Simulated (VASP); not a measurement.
Set up this calculation in VASP 6.6.1, as the native input.

```yaml
Task: single point
Functional: PBE
Potentials_or_basis: VASP PAW PBE potentials, release 64 (W_sv)
Cutoff: 400 eV
k_mesh: 12 × 12 × 1
Occupations: methfessel-paxton, width 0.1 eV
Spin: no spin polarisation
Dipole_correction: yes
Further_INCAR_settings: ALGO = Normal; EDIFF = 1e-06; NBANDS = 36; NELMDL = -8
```

The structure of W lies in POSCAR:

```
W
1.0
    2.8740883613      0.0000000043      0.0000000000
   -0.9580294159      2.7097165067      0.0000000000
    0.0000000000      0.0000000000     28.3235772013
W
4
Direct
    0.9954337499      0.0045662501      0.5347296353
    0.4948356066      0.5051643934      0.6106312306
    0.9951495395      0.0048504605      0.6877434315
    0.4948842166      0.5051157834      0.7607531046
```

The input as run:

INCAR

```
PREC = Accurate
ENCUT = 400
EDIFF = 1E-6
ISMEAR = 1
SIGMA = 0.1
LREAL = False
LASPH = True
NELM = 120
ALGO = Normal
ISIF = 2
LWAVE = False
LCHARG = False
LDIPOL = True
IDIPOL = 3
DIPOL = 0.5 0.5 0.648
GGA = PE
NBANDS = 36
GGA_COMPAT = False
NELMDL = -8
```

KPOINTS

```
Automatic mesh
0
Gamma
  12 12 1
```

Potentials or basis: VASP PAW PBE potentials, release 64 (W_sv).

Run with:

```console
$ cat potpaw_PBE.64/W_sv/POTCAR > POTCAR
$ mpirun -np 1 vasp_std > vasp.out
```

Results of the run:

```json
{"Largest force": "0.746 eV/Å", "Band gap on the k mesh": "zero (bands 28 and 29 overlap by 1.66 eV)"}
```

Caveat: spin-orbit coupling is left out, which moves the levels of the heavy elements.

Run time: 7.8 min on 1 thread of Intel Xeon 8481C, with other jobs on the host, peak memory 0.34 GiB.
